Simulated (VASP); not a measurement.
# CaPdI6 (P1) in VASP: single point with PBEsol

Aim: the single point of CaPdI6 with PBEsol.

Program: VASP 6.6.1. These are calculated values, not measurements. Logs are shortened: lines on timing, memory, paths and dates and some standing lists are left out, and cuts for length are marked.

**1. The cell of the first run**

The typed cell holds 8 atoms: a = 7.340 Å, b = 7.340 Å, c = 8.079 Å, α = 62.98°, β = 90.00°, γ = 60.00°.

**2. Single point, PBEsol**

The input, INCAR:

```
  PREC = Accurate
  ENCUT = 400
  EDIFF = 1E-6
  ISMEAR = -1
  SIGMA = 0.15
  LREAL = False
  LASPH = True
  NELM = 120
  ALGO = Normal
  ISIF = 2
  LWAVE = False
  LCHARG = True
  GGA = PS
  LELF = True
  LVHAR = True
  NBANDS = 41
  GGA_COMPAT = False
```

The input, KPOINTS:

```
Automatic mesh
0
Gamma
  3 3 2
```

The input, POSCAR:

```
CaPdI6
1.0
    3.6702431100      6.3570475400      0.0000020000
   -3.6702431100      6.3570475400      0.0000020000
   -3.6702431100      2.1190136800      6.8784616700
Ca I Pd
1 6 1
Direct
    0.4909583049      0.0157407231      0.5000884139
    0.2497979678      0.8381147807      0.7875484496
    0.9032232984      0.4596796268      0.7978708812
    0.6326113258      0.1231418407      0.7884975956
    0.7611411567      0.1411092804      0.2168613081
    0.0965835720      0.5439510904      0.1992798368
    0.3598535849      0.8843645487      0.2073201218
   -0.0004238848      0.0055663052      0.0030931320
```

Potentials or basis: VASP PAW PBE potentials, release 64 (Ca_sv, I, Pd).

Started as:

```console
cat potpaw_PBE.64/Ca_sv/POTCAR potpaw_PBE.64/I/POTCAR potpaw_PBE.64/Pd/POTCAR > POTCAR
mpirun -np 1 vasp_std > vasp.out
```

OUTCAR:

```text
PREC = Accurate
   ENCUT = 400
   EDIFF = 1E-6
   ISMEAR = -1
   LREAL = False
   LASPH = True
   NELM = 120
   ISIF = 2
   GGA = PS

 ion  position               nearest neighbor table
   1  0.491  0.016  0.500-   6 3.09   4 3.10   2 3.13   5 3.15   3 3.21   7 3.23
   2  0.250  0.838  0.788-   8 2.76   1 3.13
   3  0.903  0.460  0.798-   8 2.64   1 3.21
   4  0.633  0.123  0.788-   8 2.71   1 3.10
   5  0.761  0.141  0.217-   8 2.62   1 3.15
   6  0.097  0.544  0.199-   8 2.68   1 3.09
   7  0.360  0.884  0.207-   8 2.61   1 3.23
   8  1.000  0.006  0.003-   7 2.61   5 2.62   3 2.64   6 2.68   4 2.71   2 2.76

  LATTYP: Found a trigonal (rhomboedric) cell.
 ALAT       =     8.0792412025
 COS(alpha) =     0.5872581453

  Lattice vectors:

 A1 = (  -3.6702431100,   2.1190136800,   6.8784616700)
 A2 = (   0.0000000000,  -4.2380338600,   6.8784596700)
 A3 = (   3.6702431100,   2.1190136800,   6.8784616700)

Analysis of symmetry for initial positions (statically):
=====================================================================
 Subroutine PRICEL returns:
 Original cell was already a primitive cell.

 Routine SETGRP: Setting up the symmetry group for a
 trigonal (rhombohedral) supercell.

 Subroutine GETGRP returns: Found  1 space group operations
 (whereof  1 operations were pure point group operations)
 out of a pool of 12 trial point group operations.

The static configuration has the point symmetry C_1 .

Analysis of symmetry for dynamics (positions and initial velocities):
=====================================================================
 Subroutine PRICEL returns:
 Original cell was already a primitive cell.

 Routine SETGRP: Setting up the symmetry group for a
 trigonal (rhombohedral) supercell.

 Subroutine GETGRP returns: Found  1 space group operations
 (whereof  1 operations were pure point group operations)
 out of a pool of 12 trial point group operations.

The dynamic configuration has the point symmetry C_1 .

 Subroutine INISYM returns: Found  1 space group operations
 (whereof  1 operations are pure point group operations),
 and found     1 'primitive' translations

----------------------------------------------------------------------------------------

                                     Primitive cell

  volume of cell :     320.9753

  direct lattice vectors                    reciprocal lattice vectors
     3.670243110  6.357047540  0.000002000     0.136230758  0.078652849  0.048460477
    -3.670243110  6.357047540  0.000002000    -0.136230758  0.078652895 -0.096920880
    -3.670243110  2.119013680  6.878461670     0.000000000 -0.000000046  0.145381358

  length of vectors
     7.340486218  7.340486218  8.079241203     0.164601057  0.184766757  0.145381358

  position of ions in fractional coordinates (direct lattice)
     0.490958305  0.015740723  0.500088414
     0.249797968  0.838114781  0.787548450
     0.903223298  0.459679627  0.797870881
     0.632611326  0.123141841  0.788497596
     0.761141157  0.141109280  0.216861308
     0.096583572  0.543951090  0.199279837
     0.359853585  0.884364549  0.207320122
     0.999576115  0.005566305  0.003093132

  ion indices of the primitive-cell ions
   primitive index   ion index
                 1           1
                 2           2
                 3           3
                 4           4
                 5           5
                 6           6
                 7           7
                 8           8

----------------------------------------------------------------------------------------

 KPOINTS: Automatic mesh

Automatic generation of k-mesh.
 Grid dimensions read from file:
 generate k-points for:    3    3    2

 Generating k-lattice:

  Cartesian coordinates                     Fractional coordinates (reciprocal lattice)
     0.045410253  0.026217616  0.016153492     0.333333333 -0.000000000 -0.000000000
    -0.045410253  0.026217632 -0.032306960    -0.000000000  0.333333333  0.000000000
     0.000000000 -0.000000023  0.072690679    -0.000000000 -0.000000000  0.500000000

  Length of vectors
     0.054867019  0.061588919  0.072690679

  Shift w.r.t. Gamma in fractional coordinates (k-lattice)
     0.000000000  0.000000000  0.000000000

 -----------------------------------------------------------------------------
|                                                                             |
|           W    W    AA    RRRRR   N    N  II  N    N   GGGG   !!!           |
|           W    W   A  A   R    R  NN   N  II  NN   N  G    G  !!!           |
|           W    W  A    A  R    R  N N  N  II  N N  N  G       !!!           |
|           W WW W  AAAAAA  RRRRR   N  N N  II  N  N N  G  GGG   !            |
|           WW  WW  A    A  R   R   N   NN  II  N   NN  G    G                |
|           W    W  A    A  R    R  N    N  II  N    N   GGGG   !!!           |
|                                                                             |
|     Your reciprocal lattice and k-lattice belong to different lattice       |
|     classes:                                                                |
|                                                                             |
|        The reciprocal lattice is rhombohedral (trigonal),                   |
|        whereas your k-lattice is base-centered monoclinic.                  |
|                                                                             |
|     Results are often still useful ...                                      |
|                                                                             |
 -----------------------------------------------------------------------------

 WARNING: IBZKPT: internal override: KBLOWUP is changed to .FALSE.
      ... skipping the blow-up phase ...

 Subroutine IBZKPT returns following result:
 ===========================================

 Found     10 irreducible k-points:

 Following reciprocal coordinates:
            Coordinates               Weight
  0.000000  0.000000  0.000000      1.000000
  0.333333  0.000000  0.000000      2.000000
  0.000000  0.333333  0.000000      2.000000
  0.333333  0.333333  0.000000      2.000000
 -0.333333  0.333333  0.000000      2.000000
 -0.000000 -0.000000  0.500000      1.000000
  0.333333  0.000000  0.500000      2.000000
  0.000000  0.333333  0.500000      2.000000
  0.333333  0.333333  0.500000      2.000000
 -0.333333  0.333333  0.500000      2.000000
   k-points           NKPTS =     10   k-points in BZ     NKDIM =     10   number of bands    NBANDS=     41
   number of dos      NEDOS =    301   number of ions     NIONS =      8
   total plane-waves  NPLWV = 124416
   dimension x,y,z NGX =    48 NGY =   48 NGZ =   54
   dimension x,y,z NGXF=    96 NGYF=   96 NGZF=  108
   ions per type =               1   6   1
   NGX,Y,Z   is equivalent  to a cutoff of  10.87, 10.87, 11.11 a.u.
   NGXF,Y,Z  is equivalent  to a cutoff of  21.74, 21.74, 22.22 a.u.
 SYSTEM =  unknown system
   PREC   = accura    normal or accurate (medium, high low for compatibility)
   ISTART =      0    job   : 0-new  1-cont  2-samecut
   ICHARG =      2    charge: 1-file 2-atom 10-const
   ISPIN  =      1    spin polarized calculation?
   LNONCOLLINEAR =      F non collinear calculations
   LSORBIT =      F    spin-orbit coupling
   LASPH  =      T    aspherical Exc in radial PAW
   ENCUT  =  400.0 eV  29.40 Ry    5.42 a.u.  11.97 11.97 13.18*2*pi/ulx,y,z
   NELM   =    120;   NELMIN=  2; NELMDL= -5     # of ELM steps
   EDIFF  = 0.1E-05   stopping-criterion for ELM
   LREAL  =      F    real-space projection
   EDIFFG = 0.1E-04   stopping-criterion for IOM
   NSW    =      0    number of steps for IOM
   IBRION =     -1    ionic relax: 0-MD 1-quasi-New 2-CG
   NFREE  =      0    steps in history (QN), initial steepest desc. (CG)
   ISIF   =      2    stress and relaxation
   ISYM   =      2    0-nonsym 1-usesym 2-fastsym
   POTIM  = 0.5000    time-step for ionic-motion
   TEBEG  =    0.0;   TEEND  =   0.0 temperature during run
   PSTRESS=    0.0 pullay stress
   NELECT =      62.0000    total number of electrons
   NUPDOWN=      -1.0000    fix difference up-down
   EMIN   =  10.00;   EMAX   =-10.00  energy-range for DOS
   EFERMI =   0.00;   METHOD = LEGACY
   ISMEAR =    -1;   SIGMA  =   0.15  broadening in eV -4-tet -1-fermi 0-gaus
   EFERMI_NEDOS =   21; number of points for ismear=-14 and -15
   IALGO  =     38    algorithm
   IMIX   =      4    mixing-type and parameters
     AMIX     =   0.40;   BMIX     =  1.00
     AMIX_MAG =   1.60;   BMIX_MAG =  1.00
  volume/ion in A,a.u.               =      40.12       270.76
  Fermi-wavevector in a.u.,A,eV,Ry     =   0.946342  1.788327 12.184882  0.895564
  Thomas-Fermi vector in A             =   2.074331
   LORBIT       =      0    0 simple, 1 ext, 2 COOP (PROOUT), +10 PAW based schemes
   GGA     = PS    functional components
   LHFCALC =     F    Hartree Fock is set to
   AEXX    =    0.0000 exact exchange contribution
   IVDW    =     0    specifies the selected vdW correction
   LEPSILON=     F    determine dielectric tensor
   LRPA    =     F    only Hartree local field effects (RPA)
 non-spin polarized calculation
  energy-cutoff  :      400.00
  volume of cell :      320.98
 maximum number of plane-waves:      5844
   NGX = 23   NGY = 23   NGZ = 27

 number of electron      61.9999999 magnetization

 Free energy of the ion-electron system (eV)
  ---------------------------------------------------
  ext. energy  EPLUGINS =         0.00000000
  ---------------------------------------------------
  free energy    TOTEN  =       -22.68575589 eV

  energy without entropy =      -22.35889277  energy(sigma->0) =      -22.52232433

 E-fermi :   2.2553     XC(G=0):  -8.1224

 val. band max:        1.9191406435   @ k =   0.3333   0.3333   0.0000
 cond. band min:       2.5301051277   @ k =   0.0000   0.3333   0.0000
 fundamental gap:      0.6109644842
 Fermi energy:         2.2552957273

 k-point     1 :       0.0000    0.0000    0.0000
  band No.  band energies     occupation
      1     -38.3717      2.00000
      2     -19.4715      2.00000
      3     -19.4683      2.00000
      4     -19.4405      2.00000
      5     -10.4870      2.00000
      6      -9.6309      2.00000
[... 33 lines left out ...]
     40       7.4563      0.00000
     41       7.6394      0.00000

 k-point     2 :       0.3333    0.0000    0.0000
  band No.  band energies     occupation
      1     -38.3717      2.00000
      2     -19.4715      2.00000
      3     -19.4683      2.00000
      4     -19.4405      2.00000
      5     -10.3475      2.00000
      6      -9.7995      2.00000
[... 33 lines left out ...]
     40       7.4521      0.00000
     41       7.8833      0.00000

 k-point     3 :       0.0000    0.3333    0.0000
  band No.  band energies     occupation
      1     -38.3717      2.00000
      2     -19.4715      2.00000
      3     -19.4683      2.00000
      4     -19.4405      2.00000
      5     -10.3290      2.00000
      6      -9.7832      2.00000
[... 33 lines left out ...]
     40       7.8236      0.00000
     41       8.1396      0.00000

 k-point     4 :       0.3333    0.3333    0.0000
  band No.  band energies     occupation
      1     -38.3717      2.00000
      2     -19.4715      2.00000
      3     -19.4683      2.00000
      4     -19.4405      2.00000
      5     -10.3392      2.00000
      6      -9.8086      2.00000
[... 209 lines left out ...]
     40       7.4318      0.00000
     41       8.0612      0.00000

 k-point     9 :       0.3333    0.3333    0.5000
  band No.  band energies     occupation
      1     -38.3717      2.00000
      2     -19.4715      2.00000
      3     -19.4683      2.00000
      4     -19.4405      2.00000
      5     -10.3007      2.00000
      6      -9.7820      2.00000
[... 33 lines left out ...]
     40       8.0258      0.00000
     41       8.1774      0.00000

 k-point    10 :      -0.3333    0.3333    0.5000
  band No.  band energies     occupation
      1     -38.3717      2.00000
      2     -19.4715      2.00000
      3     -19.4683      2.00000
      4     -19.4405      2.00000
      5     -10.2346      2.00000
      6      -9.8567      2.00000
[... 33 lines left out ...]
     40       7.4470      0.00000
     41       7.9756      0.00000

------------------------ aborting loop because EDIFF is reached ----------------------------------------

  FORCE on cell =-STRESS in cart. coord.  units (eV):
  Direction    XX          YY          ZZ          XY          YZ          ZX
  --------------------------------------------------------------------------------------
  -------------------------------------------------------------------------------------
  Total       -0.7747207     -0.4093766      0.0751240      0.2440621     -0.0586650      0.1898407
  in kB       -3.8670889     -2.0434409      0.3749885      1.2182582     -0.2928318      0.9476073
  external PRESSURE =      -1.8451804 kB  Pullay stress =       0.0000000 kB

 VOLUME and BASIS-vectors are now :
 -----------------------------------------------------------------------------
  energy-cutoff  :      400.00
  volume of cell :      320.98
      direct lattice vectors                 reciprocal lattice vectors
     3.670243110  6.357047540  0.000002000     0.136230758  0.078652849  0.048460477
    -3.670243110  6.357047540  0.000002000    -0.136230758  0.078652895 -0.096920880
    -3.670243110  2.119013680  6.878461670     0.000000000 -0.000000046  0.145381358

 POSITION                                       TOTAL-FORCE (eV/Angst)
 -----------------------------------------------------------------------------------
     -0.09128      4.28080      3.43984         0.122884     -0.125155      0.046352
     -5.04976      8.58474      5.41712        -0.077214      0.032514     -0.197064
     -1.30047     10.35474      5.48813        -0.076608      0.291691     -0.432857
     -1.02410      6.47520      5.42365        -0.170445      0.001344     -0.238438
      1.47973      6.19518      1.49167        -0.474528      0.098788      0.470367
     -2.37335      4.49419      1.37074        -0.060909     -0.213166      0.320662
     -2.68600      8.34887      1.42605         0.240141      0.408266      0.492297
      3.63691      6.39629      0.02128         0.496679     -0.494281     -0.461319
 -----------------------------------------------------------------------------------
    total drift:                               -0.000047     -0.000123     -0.000223

  FREE ENERGIE OF THE ION-ELECTRON SYSTEM (eV)
  ---------------------------------------------------
  free  energy   TOTEN  =       -22.6857558948 eV

  energy  without entropy=      -22.3588927682  energy(sigma->0) =      -22.52232433
```

Run time: 2.2 min. Hardware: 1 thread of Intel Xeon (Emerald Rapids), shared host; peak memory 0.39 GiB.

Results:

- Free energy: -22.6858 eV
- Pressure: -0.2 GPa
- Largest force: 0.839 eV/Å
- Band gap on the k mesh: 0.61 eV (least direct gap 0.71 eV)

Forces on the atoms (eV/Å):
```
Ca   0.123 -0.125  0.046
I   -0.077  0.033 -0.197
I   -0.077  0.292 -0.433
I   -0.170  0.001 -0.238
I   -0.475  0.099  0.470
I   -0.061 -0.213  0.321
I    0.240  0.408  0.492
Pd   0.497 -0.494 -0.461
```

Levels at points of the mesh, in eV from the valence-band top:
| k point | band 28 | band 29 | band 30 | band 31 | band 32 | band 33 | band 34 | band 35 |
| --- | --- | --- | --- | --- | --- | --- | --- | --- |
| (0.00, 0.00, 0.00) | -0.18 | -0.06 | -0.05 | -0.03 | 0.68 | 0.72 | 4.01 | 4.25 |
| (0.00, 0.00, 0.50) | -0.23 | -0.19 | -0.16 | -0.13 | 0.77 | 0.82 | 4.20 | 4.23 |

Caveat: the k points lie up to 0.46 Å⁻¹ apart; the PAW data sets were made with another functional, which shifts forces and pressure a little; spin-orbit coupling is left out, which moves the levels of the heavy elements.
